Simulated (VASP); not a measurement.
## Mg3Zr: relaxation of cell and atoms with LDA

Mg3Zr:

```
CELL_PARAMETERS angstrom
4.85000 0.00000 0.00000
0.00000 4.85000 0.00000
0.00000 0.00000 4.85000
ATOMIC_POSITIONS crystal
Zr 0.00000 0.00000 0.00000
Mg 0.50000 0.00000 0.00000
Mg 0.00000 0.00000 0.50000
Mg 0.00000 0.50000 0.00000
```

```json
{
  "Program": "VASP 6.6.1",
  "Task": "relaxation of cell and atoms",
  "Functional": "LDA",
  "Potentials or basis": "VASP PAW LDA potentials, release 64 (Zr_sv, Mg)",
  "Cutoff": "600 eV",
  "k mesh": "5 × 5 × 5",
  "Occupations": "fermi-dirac, width 0.1 eV",
  "Spin": "no spin polarisation",
  "Target pressure": "10 GPa",
  "Dipole correction": "no",
  "Further INCAR settings": "ALGO = Normal; EDIFF = 1e-07; IBRION = 2; EDIFFG = -0.03; NSW = 60; ISIF = 3"
}
```

```json
{
  "Relaxed volume": "31.66 Å³/atom",
  "Relaxed cell": "a = 5.022 Å, b = 5.022 Å, c = 5.022 Å, α = 90.00°, β = 90.00°, γ = 90.00°",
  "Space group after relaxing (to 0.1 Å)": "Pm-3m (No. 221)",
  "Energy change on relaxing (the run minimises the enthalpy)": "-241.7 meV/atom",
  "Ionic steps": "3",
  "Pressure after relaxing": "10.0 GPa",
  "Band gap on the k mesh": "zero (bands 9 and 10 overlap by 1.15 eV)"
}
```

Step by step:
```tsv
step	energy change (eV)	largest force (eV/Å)	pressure (GPa)	volume (Å³)
1	0.0000	0.0000	15.07	114.08
2	-1.1460	0.0000	9.11	129.63
3	-0.9668	0.0000	10.02	126.63
```

Final structure:
```
Zr Mg
1.0
     5.02159    0.00000    0.00000
     0.00000    5.02159    0.00000
     0.00000    0.00000    5.02159
Zr Mg
1 3
Direct
  0.00000 0.00000 0.00000
  0.50000 0.00000 0.00000
  0.00000 0.00000 0.50000
  0.00000 0.50000 0.00000
```

Levels at points of the mesh, in eV from the Fermi level:
| k point | band 6 | band 7 | band 8 | band 9 | band 10 | band 11 |
| --- | --- | --- | --- | --- | --- | --- |
| (0.00, 0.00, 0.00) | -1.42 | -1.42 | 0.56 | 0.56 | 0.56 | 1.27 |

Run time: 47 s on 1 thread of Intel Xeon 8481C, on a shared host, peak memory 0.21 GiB.

Caveat: the cell is relaxed towards a set pressure, so the run minimises the enthalpy, not the energy.
